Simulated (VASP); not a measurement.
# HfB (Fm-3m) in VASP: further runs, part 2 of 2

VASP 6.6.1. The steps go on from the part before.

## (6) Elastic constants, LDA

File INCAR:

```
ALGO = Normal
EDIFF = 1E-8
ENCUT = 600
GGA = CA
IBRION = 6
ISIF = 3
ISMEAR = -1
LASPH = True
LCHARG = True
LREAL = False
LWAVE = False
NBANDS = 14
NELM = 100
NFREE = 2
NSW = 1
POTIM = 0.015
PREC = Accurate
SIGMA = 0.05
```

File KPOINTS:

```
k-points
0
Gamma
  7 7 7
```

File POSCAR:

```
HfB
1.0
    0.0000000000      2.3100000000      2.3100000000
    2.3100000000      0.0000000000      2.3100000000
    2.3100000000      2.3100000000      0.0000000000
Hf B
1 1
Direct
    0.5000000000      0.5000000000      0.5000000000
    0.0000000000      0.0000000000      0.0000000000
```

Potentials or basis: VASP PAW LDA potentials, release 64 (Hf_pv, B).

Command:

```sh
> cat potpaw_LDA.64/Hf_pv/POTCAR potpaw_LDA.64/B/POTCAR > POTCAR
> mpirun -np 1 vasp_std > vasp.out
```

OUTCAR:

```text
EDIFF = 1E-8
   ENCUT = 600
   GGA = CA
   IBRION = 6
   ISIF = 3
   ISMEAR = -1
   LASPH = True
   LREAL = False
   NELM = 100
   NFREE = 2
   NSW = 1
   POTIM = 0.015
   PREC = Accurate

 ion  position               nearest neighbor table
   1  0.500  0.500  0.500-   2 2.31   2 2.31   2 2.31   2 2.31   2 2.31   2 2.31
   2  0.000  0.000  0.000-   1 2.31   1 2.31   1 2.31   1 2.31   1 2.31   1 2.31

  LATTYP: Found a face centered cubic cell.
 ALAT       =     4.6200000000

  Lattice vectors:

 A1 = (   0.0000000000,   2.3100000000,   2.3100000000)
 A2 = (   2.3100000000,   0.0000000000,   2.3100000000)
 A3 = (   2.3100000000,   2.3100000000,   0.0000000000)

Analysis of symmetry for initial positions (statically):
=====================================================================
 Subroutine PRICEL returns:
 Original cell was already a primitive cell.

 Routine SETGRP: Setting up the symmetry group for a
 face centered cubic supercell.

 Subroutine GETGRP returns: Found 48 space group operations
 (whereof 48 operations were pure point group operations)
 out of a pool of 48 trial point group operations.

The static configuration has the point symmetry O_h .

Analysis of symmetry for dynamics (positions and initial velocities):
=====================================================================
 Subroutine PRICEL returns:
 Original cell was already a primitive cell.

 Routine SETGRP: Setting up the symmetry group for a
 face centered cubic supercell.

 Subroutine GETGRP returns: Found 48 space group operations
 (whereof 48 operations were pure point group operations)
 out of a pool of 48 trial point group operations.

The dynamic configuration has the point symmetry O_h .

 Subroutine INISYM returns: Found 48 space group operations
 (whereof 48 operations are pure point group operations),
 and found     1 'primitive' translations

----------------------------------------------------------------------------------------

                                     Primitive cell

  volume of cell :      24.6528

  direct lattice vectors                    reciprocal lattice vectors
     0.000000000  2.310000000  2.310000000    -0.216450216  0.216450216  0.216450216
     2.310000000  0.000000000  2.310000000     0.216450216 -0.216450216  0.216450216
     2.310000000  2.310000000  0.000000000     0.216450216  0.216450216 -0.216450216

  length of vectors
     3.266833329  3.266833329  3.266833329     0.374902772  0.374902772  0.374902772

  position of ions in fractional coordinates (direct lattice)
     0.500000000  0.500000000  0.500000000
     0.000000000  0.000000000  0.000000000

  ion indices of the primitive-cell ions
   primitive index   ion index
                 1           1
                 2           2

[... 296 lines left out ...]

 number of electron      13.0000000 magnetization

 Free energy of the ion-electron system (eV)
  ---------------------------------------------------
  ext. energy  EPLUGINS =         0.00000000
  ---------------------------------------------------
  free energy    TOTEN  =       -18.85904568 eV

  energy without entropy =      -18.84529035  energy(sigma->0) =      -18.85216801

 E-fermi :   5.0510     XC(G=0): -12.4534

 val. band max:        5.0283154524   @ k =   0.4286   0.2857   0.1429
 cond. band min:       5.0756224366   @ k =  -0.1429   0.1429   0.0000
 fundamental gap:      0.0473069842
 Fermi energy:         5.0509980581

 k-point     1 :       0.0000    0.0000    0.0000
  band No.  band energies     occupation
      1     -23.0673      2.00000
      2     -23.0670      2.00000
      3     -23.0670      2.00000
      4      -4.3491      2.00000
      5       7.2067      0.00000
      6       7.2067      0.00000
      7       7.2117      0.00000
      8       8.9820      0.00000
      9       9.0469      0.00000
     10       9.0469      0.00000
     11       9.2523      0.00000
     12       9.3132      0.00000
     13      16.8523      0.00000
     14      18.1980      0.00000
[... 377 lines left out ...]
      1     -23.7596      2.00000
      2     -23.2537      2.00000
      3     -23.1684      2.00000
      4       0.4954      2.00000
      5       0.8946      2.00000
      6       3.8899      2.00000
      7       3.9762      2.00000
      8      10.9286      0.00000
      9      11.1893      0.00000
     10      12.0299      0.00000
     11      15.5162      0.00000
     12      17.3553      0.00000
     13      18.4378      0.00000
     14      19.3408      0.00000

 [... further k-points ...]
[... 5 lines left out ...]
  --------------------------------------------------------------------------------------
  -------------------------------------------------------------------------------------
  Total        3.0407379      3.0323825      3.0323825      0.0000000      0.0000000      0.0000000
  in kB      197.6166952    197.0736780    197.0736780      0.0000000      0.0000000      0.0000000
  external PRESSURE =     197.2546837 kB  Pullay stress =       0.0000000 kB
[... 17 lines left out ...]
  FREE ENERGIE OF THE ION-ELECTRON SYSTEM (eV)
  ---------------------------------------------------
  free  energy   TOTEN  =       -18.8590456809 eV

  energy  without entropy=      -18.8452903473  energy(sigma->0) =      -18.85216801

 INTERNAL STRAIN TENSORS FROM STRAINED CELLS
 ============================================

 INTERNAL STRAIN TENSOR FOR ION    1 for displacements in x,y,z  (eV/Angst):
          X           Y           Z          XY          YZ          ZX
  --------------------------------------------------------------------------------
  x     0.00000     0.00000     0.00000    -0.00000    -0.00000     0.00000
  y     0.00000     0.00000    -0.00000     0.00000     0.00000     0.00000
  z    -0.00000    -0.00000     0.00000    -0.00000    -0.00000     0.00000

 INTERNAL STRAIN TENSORS FROM DISPLACED ATOMS
 ============================================

 INTERNAL STRAIN TENSOR FOR ION    1 for displacements in x,y,z  (eV/Angst):
          X           Y           Z          XY          YZ          ZX
  --------------------------------------------------------------------------------
  x     0.00000     0.00000     0.00000     0.00000     0.00000     0.00000
  y     0.00000     0.00000     0.00000     0.00000     0.00000     0.00000
  z     0.00000     0.00000     0.00000     0.00000     0.00000     0.00000

 INTERNAL STRAIN TENSOR FOR ION    2 for displacements in x,y,z  (eV/Angst):
          X           Y           Z          XY          YZ          ZX
  --------------------------------------------------------------------------------
  x     0.00000     0.00000     0.00000     0.00000     0.00000     0.00000
  y     0.00000     0.00000     0.00000     0.00000     0.00000     0.00000
  z     0.00000     0.00000     0.00000     0.00000     0.00000     0.00000

 Eigenvectors and eigenvalues of the dynamical matrix
 ----------------------------------------------------

   1 f  =   15.537855 THz    97.627221 2PiTHz  518.287050 cm-1    64.259375 meV
             X         Y         Z           dx          dy          dz
      2.310000  2.310000  2.310000     0.238964   -0.000000   -0.000000
      0.000000  0.000000  0.000000    -0.971028    0.000000   -0.000000
[... 21 lines left out ...]
   6 f/i=    0.000205 THz     0.001288 2PiTHz    0.006837 cm-1     0.000848 meV
             X         Y         Z           dx          dy          dz
      2.310000  2.310000  2.310000     0.002753    0.048638    0.969806
      0.000000  0.000000  0.000000     0.000677    0.011969    0.238663

--------------------------------------------------------------------------------------------------------

 ELASTIC MODULI CONTR FROM IONIC RELAXATION (kBar)
 Direction    XX          YY          ZZ          XY          YZ          ZX
 --------------------------------------------------------------------------------
 XX           0.0000      0.0000      0.0000      0.0000      0.0000      0.0000
 YY           0.0000      0.0000      0.0000      0.0000      0.0000      0.0000
 ZZ           0.0000      0.0000      0.0000      0.0000      0.0000      0.0000
 XY           0.0000      0.0000      0.0000      0.0000      0.0000      0.0000
 YZ           0.0000      0.0000      0.0000      0.0000      0.0000      0.0000
 ZX           0.0000      0.0000      0.0000      0.0000      0.0000      0.0000
 --------------------------------------------------------------------------------

 TOTAL ELASTIC MODULI (kBar)
 Direction    XX          YY          ZZ          XY          YZ          ZX
 --------------------------------------------------------------------------------
 XX        5686.7126    817.2937    817.2937      0.0000     -0.0000      0.0000
 YY         817.2937   5686.7126    817.2937     -0.0000      0.0000      0.0000
 ZZ         817.2937    817.2937   5686.7126     -0.0000      0.0000     -0.0000
 XY           0.0000     -0.0000     -0.0000    262.7422      0.0000     -0.0000
 YZ          -0.0000      0.0000      0.0000      0.0000    262.7422     -0.0000
 ZX           0.0000      0.0000     -0.0000     -0.0000     -0.0000    262.7422
 --------------------------------------------------------------------------------
```

OSZICAR:

```text
N       E                     dE             d eps       ncg     rms          rms(c)
DAV:   1     0.253281072443E+02    0.25328E+02   -0.74343E+03   560   0.962E+02
DAV:   2    -0.193598807080E+02   -0.44688E+02   -0.42651E+02   686   0.214E+02
DAV:   3    -0.205568461570E+02   -0.11970E+01   -0.11902E+01   710   0.229E+01
DAV:   4    -0.205605825357E+02   -0.37364E-02   -0.37359E-02   608   0.162E+00
[... 183 lines left out ...]
DAV:   3    -0.188590409180E+02    0.43766E-03   -0.13263E-03  1276   0.179E-01    0.301E-02
DAV:   4    -0.188590458917E+02   -0.49737E-05   -0.81023E-05  1306   0.546E-02    0.233E-02
DAV:   5    -0.188590457673E+02    0.12445E-06   -0.84608E-07  1380   0.817E-03    0.772E-03
DAV:   6    -0.188590456842E+02    0.83133E-07   -0.15227E-07  1282   0.300E-03    0.162E-03
DAV:   7    -0.188590456809E+02    0.32678E-08   -0.15708E-08  1038   0.755E-04
  17 F= -.18859046E+02 E0= -.18852168E+02  d E =-.137553E-01
```

Run time: 2.8 min. Hardware: 1 thread of Intel Xeon 6975P-C (Granite Rapids), shared host; peak memory 0.21 GiB.

What came out:

- Elastic constants C11, C12, C44: 588, 101, 26 GPa
- Voigt bulk modulus: 264 GPa
- Highest phonon frequency at Γ, LO-TO splitting left out: 518 cm⁻¹

Phonon frequencies in cm⁻¹ (negative: imaginary):
```
              q point        frequencies
(0.000, 0.000, 0.000)  0 0 0 518 518 518
```

Elastic tensor in Voigt notation (GPa, in the Cartesian axes of the cell as first typed):
```
588 101 101   0   0   0
101 588 101   0   0   0
101 101 588   0   0   0
  0   0   0  26   0   0
  0   0   0   0  26   0
  0   0   0   0   0  26
```

Clamped-ion elastic tensor (GPa):
```
588 101 101   0   0   0
101 588 101   0   0   0
101 101 588   0   0   0
  0   0   0  26   0   0
  0   0   0   0  26   0
  0   0   0   0   0  26
```

Pressure term: the cell is under a pressure of 19.7 GPa, the mean of the first three numbers on OUTCAR's first "in kB" line. That line isn't among those quoted here. VASP's IBRION = 6 tables leave the pressure out of the nine constants of the upper-left block (C11, C12, …, C33). This is a convention, and it matters only for a stressed cell: the moduli and the test of stability need the slopes of stress against strain, which include it. So 19.7 GPa was added to those nine, and the others, such as C44, are unchanged. That makes C11 588 GPa in place of 569, and the Voigt bulk modulus 264 GPa in place of 244. The table in the OUTCAR excerpt is as VASP printed it.

Caveat: the cell is under stress, which shifts elastic constants; spin-orbit coupling is left out, which moves the levels of the heavy elements.
